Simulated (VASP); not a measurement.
# Te2Mo in VASP: single point with PBE

Aim: the single point of Te2Mo with PBE.

Program: VASP 6.6.1. These are calculated values, not measurements. Logs are shortened: lines on timing, memory, paths and dates and some standing lists are left out, and cuts for length are marked.

## (1) The cell of the first run

The cell holds a slab with vacuum, 3 atoms: a = 3.518 Å, b = 3.518 Å, c = 18.605 Å, α = 90.00°, β = 90.00°, γ = 120.00°.

## (2) Single point, PBE

Contents of INCAR:

```
ALGO = Normal
EDIFF = 1E-6
ENCUT = 400
GGA = PE
GGA_COMPAT = False
ISIF = 2
ISMEAR = -1
LASPH = True
LCHARG = False
LREAL = False
LWAVE = False
NBANDS = 20
NELM = 120
NELMDL = -8
PREC = Accurate
SIGMA = 0.05
```

Contents of KPOINTS:

```
k-points
0
Gamma
  11 11 1
```

Contents of POSCAR:

```
Te2Mo
1.0
    3.5182000000      0.0000000000      0.0000000000
   -1.7591000000      3.0468505756      0.0000000000
    0.0000000000      0.0000000000     18.6051888000
Te Mo
2 1
Direct
    0.3333333300      0.6666666700      0.5968866500
    0.3333333300      0.6666666700      0.4031133500
    0.6666666700      0.3333333300      0.5000000000
```

Potentials or basis: VASP PAW PBE potentials, release 64 (Te, Mo_sv).

On the command line:

```sh
$ cat potpaw_PBE.64/Te/POTCAR potpaw_PBE.64/Mo_sv/POTCAR > POTCAR
$ mpirun -np 1 vasp_std > vasp.out
```

OUTCAR:

```text
EDIFF = 1E-6
   ENCUT = 400
   GGA = PE
   ISIF = 2
   ISMEAR = -1
   LASPH = True
   LREAL = False
   NELM = 120
   NELMDL = -8
   PREC = Accurate

 ion  position               nearest neighbor table
   1  0.333  0.667  0.597-   3 2.72   3 2.72   3 2.72   2 3.61
   2  0.333  0.667  0.403-   3 2.72   3 2.72   3 2.72   1 3.61
   3  0.667  0.333  0.500-   1 2.72   2 2.72   1 2.72   2 2.72   1 2.72   2 2.72

  LATTYP: Found a hexagonal cell.
 ALAT       =     3.5182000000
 C/A-ratio  =     5.2882692286

  Lattice vectors:

 A1 = (   3.5182000000,   0.0000000000,   0.0000000000)
 A2 = (  -1.7591000000,   3.0468505756,   0.0000000000)
 A3 = (   0.0000000000,   0.0000000000,  18.6051888000)

Analysis of symmetry for initial positions (statically):
=====================================================================
 Subroutine PRICEL returns:
 Original cell was already a primitive cell.

 Routine SETGRP: Setting up the symmetry group for a
 hexagonal supercell.

 Subroutine GETGRP returns: Found 12 space group operations
 (whereof 12 operations were pure point group operations)
 out of a pool of 24 trial point group operations.

The static configuration has the point symmetry D_3h.

Analysis of symmetry for dynamics (positions and initial velocities):
=====================================================================
 Subroutine PRICEL returns:
 Original cell was already a primitive cell.

 Routine SETGRP: Setting up the symmetry group for a
 hexagonal supercell.

 Subroutine GETGRP returns: Found 12 space group operations
 (whereof 12 operations were pure point group operations)
 out of a pool of 24 trial point group operations.

The dynamic configuration has the point symmetry D_3h.

 Subroutine INISYM returns: Found 12 space group operations
 (whereof 12 operations are pure point group operations),
 and found     1 'primitive' translations

----------------------------------------------------------------------------------------

                                     Primitive cell

  volume of cell :     199.4370

  direct lattice vectors                    reciprocal lattice vectors
     3.518200000  0.000000000  0.000000000     0.284236257  0.164103880  0.000000000
    -1.759100000  3.046850576  0.000000000     0.000000000  0.328207759  0.000000000
     0.000000000  0.000000000 18.605188800     0.000000000  0.000000000  0.053748447

  length of vectors
     3.518200000  3.518200000 18.605188800     0.328207759  0.328207759  0.053748447

  position of ions in fractional coordinates (direct lattice)
     0.333333330  0.666666670  0.596886650
     0.333333330  0.666666670  0.403113350
     0.666666670  0.333333330  0.500000000

  ion indices of the primitive-cell ions
   primitive index   ion index
                 1           1
                 2           2
                 3           3

----------------------------------------------------------------------------------------

 KPOINTS: k-points

Automatic generation of k-mesh.
 Grid dimensions read from file:
 generate k-points for:   11   11    1

 Generating k-lattice:

  Cartesian coordinates                     Fractional coordinates (reciprocal lattice)
     0.025839660  0.014918535  0.000000000     0.090909091  0.000000000  0.000000000
     0.000000000  0.029837069  0.000000000     0.000000000  0.090909091  0.000000000
     0.000000000  0.000000000  0.053748447     0.000000000  0.000000000  1.000000000

  Length of vectors
     0.029837069  0.029837069  0.053748447

  Shift w.r.t. Gamma in fractional coordinates (k-lattice)
     0.000000000  0.000000000  0.000000000

 Subroutine IBZKPT returns following result:
 ===========================================

 Found     16 irreducible k-points:

 Following reciprocal coordinates:
            Coordinates               Weight
  0.000000  0.000000  0.000000      1.000000
  0.090909 -0.000000  0.000000      6.000000
  0.181818  0.000000  0.000000      6.000000
  0.272727  0.000000  0.000000      6.000000
  0.363636  0.000000  0.000000      6.000000
  0.454545 -0.000000  0.000000      6.000000
[... 8 lines left out ...]
  0.272727  0.272727  0.000000      6.000000
  0.363636  0.272727  0.000000      6.000000
   k-points           NKPTS =     16   k-points in BZ     NKDIM =     16   number of bands    NBANDS=     20
   number of dos      NEDOS =    301   number of ions     NIONS =      3
   total plane-waves  NPLWV =  72576
   dimension x,y,z NGX =    24 NGY =   24 NGZ =  126
   dimension x,y,z NGXF=    48 NGYF=   48 NGZF=  252
   ions per type =               2   1
   NGX,Y,Z   is equivalent  to a cutoff of  11.34, 11.34, 11.26 a.u.
   NGXF,Y,Z  is equivalent  to a cutoff of  22.68, 22.68, 22.52 a.u.
 SYSTEM =  unknown system
   PREC   = accura    normal or accurate (medium, high low for compatibility)
   ISTART =      0    job   : 0-new  1-cont  2-samecut
   ICHARG =      2    charge: 1-file 2-atom 10-const
   ISPIN  =      1    spin polarized calculation?
   LNONCOLLINEAR =      F non collinear calculations
   LSORBIT =      F    spin-orbit coupling
   LASPH  =      T    aspherical Exc in radial PAW
   ENCUT  =  400.0 eV  29.40 Ry    5.42 a.u.   5.74  5.74 30.34*2*pi/ulx,y,z
   NELM   =    120;   NELMIN=  2; NELMDL= -8     # of ELM steps
   EDIFF  = 0.1E-05   stopping-criterion for ELM
   LREAL  =      F    real-space projection
   EDIFFG = 0.1E-04   stopping-criterion for IOM
   NSW    =      0    number of steps for IOM
   IBRION =     -1    ionic relax: 0-MD 1-quasi-New 2-CG
   NFREE  =      0    steps in history (QN), initial steepest desc. (CG)
   ISIF   =      2    stress and relaxation
   ISYM   =      2    0-nonsym 1-usesym 2-fastsym
   POTIM  = 0.5000    time-step for ionic-motion
   TEBEG  =    0.0;   TEEND  =   0.0 temperature during run
   PSTRESS=    0.0 pullay stress
   NELECT =      26.0000    total number of electrons
   NUPDOWN=      -1.0000    fix difference up-down
   EMIN   =  10.00;   EMAX   =-10.00  energy-range for DOS
   EFERMI =   0.00;   METHOD = LEGACY
   ISMEAR =    -1;   SIGMA  =   0.05  broadening in eV -4-tet -1-fermi 0-gaus
   EFERMI_NEDOS =   21; number of points for ismear=-14 and -15
   IALGO  =     38    algorithm
   IMIX   =      4    mixing-type and parameters
     AMIX     =   0.40;   BMIX     =  1.00
     AMIX_MAG =   1.60;   BMIX_MAG =  1.00
  volume/ion in A,a.u.               =      66.48       448.62
  Fermi-wavevector in a.u.,A,eV,Ry     =   0.830101  1.568663  9.375324  0.689067
  Thomas-Fermi vector in A             =   1.942760
   LORBIT       =      0    0 simple, 1 ext, 2 COOP (PROOUT), +10 PAW based schemes
   GGA     = PE    functional components
   LHFCALC =     F    Hartree Fock is set to
   AEXX    =    0.0000 exact exchange contribution
   IVDW    =     0    specifies the selected vdW correction
   LEPSILON=     F    determine dielectric tensor
   LRPA    =     F    only Hartree local field effects (RPA)
 non-spin polarized calculation
  energy-cutoff  :      400.00
  volume of cell :      199.44
 maximum number of plane-waves:      3644
 NGX is ok and might be reduce to    24

 number of electron      26.0000001 magnetization

 Free energy of the ion-electron system (eV)
  ---------------------------------------------------
  ext. energy  EPLUGINS =         0.00000000
  ---------------------------------------------------
  free energy    TOTEN  =       -18.01015091 eV

  energy without entropy =      -18.01015030  energy(sigma->0) =      -18.01015061

 E-fermi :   0.5329     XC(G=0):  -4.5213

 val. band max:       -0.0928398287   @ k =   0.3636   0.2727   0.0000
 cond. band min:       1.1717521209   @ k =   0.3636   0.2727   0.0000
 fundamental gap:      1.2645919495
 Fermi energy:         0.5328797680

 k-point     1 :       0.0000    0.0000    0.0000
  band No.  band energies     occupation
      1     -60.6841      2.00000
      2     -34.8562      2.00000
      3     -34.7283      2.00000
      4     -34.7283      2.00000
      5     -12.7104      2.00000
      6     -11.7479      2.00000
[... 12 lines left out ...]
     19       4.5079      0.00000
     20       5.3563      0.00000

 k-point     2 :       0.0909   -0.0000    0.0000
  band No.  band energies     occupation
      1     -60.6833      2.00000
      2     -34.8540      2.00000
      3     -34.7389      2.00000
      4     -34.7308      2.00000
      5     -12.5942      2.00000
      6     -11.6673      2.00000
[... 12 lines left out ...]
     19       4.6497      0.00000
     20       5.5305      0.00000

 k-point     3 :       0.1818    0.0000    0.0000
  band No.  band energies     occupation
      1     -60.6812      2.00000
      2     -34.8478      2.00000
      3     -34.7667      2.00000
      4     -34.7373      2.00000
      5     -12.2587      2.00000
      6     -11.4350      2.00000
[... 12 lines left out ...]
     19       5.0537      0.00000
     20       5.8962      0.00000

 k-point     4 :       0.2727    0.0000    0.0000
  band No.  band energies     occupation
      1     -60.6785      2.00000
      2     -34.8397      2.00000
      3     -34.8029      2.00000
      4     -34.7458      2.00000
      5     -11.7491      2.00000
      6     -11.0857      2.00000
[... 12 lines left out ...]
     19       5.6616      0.00000
     20       6.3693      0.00000

 k-point     5 :       0.3636    0.0000    0.0000
  band No.  band energies     occupation
      1     -60.6760      2.00000
      2     -34.8359      2.00000
      3     -34.8323      2.00000
      4     -34.7536      2.00000
      5     -11.1690      2.00000
      6     -10.6989      2.00000
[... 12 lines left out ...]
     19       5.8960      0.00000
     20       6.0227      0.00000
[... 169 lines left out ...]
      6     -10.5432      2.00000
[... 12 lines left out ...]
     19       6.4156      0.00000
     20       6.6343      0.00000

 k-point    14 :       0.3636    0.1818    0.0000
  band No.  band energies     occupation
      1     -60.6738      2.00000
      2     -34.8441      2.00000
      3     -34.8258      2.00000
      4     -34.7808      2.00000
      5     -10.5675      2.00000
      6     -10.2968      2.00000
[... 12 lines left out ...]
     19       6.8256      0.00000
     20       6.8711      0.00000

 k-point    15 :       0.2727    0.2727    0.0000
  band No.  band energies     occupation
      1     -60.6737      2.00000
      2     -34.8349      2.00000
      3     -34.8255      2.00000
      4     -34.7916      2.00000
      5     -10.5526      2.00000
      6     -10.2789      2.00000
[... 12 lines left out ...]
     19       5.9802      0.00000
     20       7.0135      0.00000

 k-point    16 :       0.3636    0.2727    0.0000
  band No.  band energies     occupation
      1     -60.6732      2.00000
      2     -34.8326      2.00000
      3     -34.8240      2.00000
      4     -34.8023      2.00000
      5     -10.3895      2.00000
      6     -10.1701      2.00000
[... 12 lines left out ...]
     19       5.6318      0.00000
     20       7.1841      0.00000

------------------------ aborting loop because EDIFF is reached ----------------------------------------

  FORCE on cell =-STRESS in cart. coord.  units (eV):
  Direction    XX          YY          ZZ          XY          YZ          ZX
  --------------------------------------------------------------------------------------
  -------------------------------------------------------------------------------------
  Total        0.9881864      0.9881864      0.8895736      0.0000000      0.0000000      0.0000000
  in kB        7.9385956      7.9385956      7.1463896      0.0000000      0.0000000      0.0000000
  external PRESSURE =       7.6745269 kB  Pullay stress =       0.0000000 kB

 VOLUME and BASIS-vectors are now :
 -----------------------------------------------------------------------------
  energy-cutoff  :      400.00
  volume of cell :      199.44
      direct lattice vectors                 reciprocal lattice vectors
     3.518200000  0.000000000  0.000000000     0.284236257  0.164103880  0.000000000
    -1.759100000  3.046850576  0.000000000     0.000000000  0.328207759  0.000000000
     0.000000000  0.000000000 18.605188800     0.000000000  0.000000000  0.053748447

 POSITION                                       TOTAL-FORCE (eV/Angst)
 -----------------------------------------------------------------------------------
     -0.00000      2.03123     11.10519         0.000000     -0.000000      0.277064
     -0.00000      2.03123      7.50000         0.000000     -0.000000     -0.277064
      1.75910      1.01562      9.30259        -0.000000      0.000000      0.000000
 -----------------------------------------------------------------------------------
    total drift:                               -0.000026      0.000015      0.000000

  FREE ENERGIE OF THE ION-ELECTRON SYSTEM (eV)
  ---------------------------------------------------
  free  energy   TOTEN  =       -18.0101509119 eV

  energy  without entropy=      -18.0101503005  energy(sigma->0) =      -18.01015061
```

It took 75 s on 1 thread of Intel Xeon (Emerald Rapids), shared host; peak memory 0.26 GiB.

Results:

```yaml
Free_energy: -18.0102 eV
Largest_force: 0.277 eV/Å
Band_gap_on_the_k_mesh: 1.26 eV
```

Forces on the atoms (eV/Å):
```
Te   0.000  0.000  0.277
Te   0.000  0.000 -0.277
Mo   0.000  0.000  0.000
```

Caveat: there is no dipole correction, which matters where the two faces differ; spin-orbit coupling is left out, which moves the levels of the heavy elements.
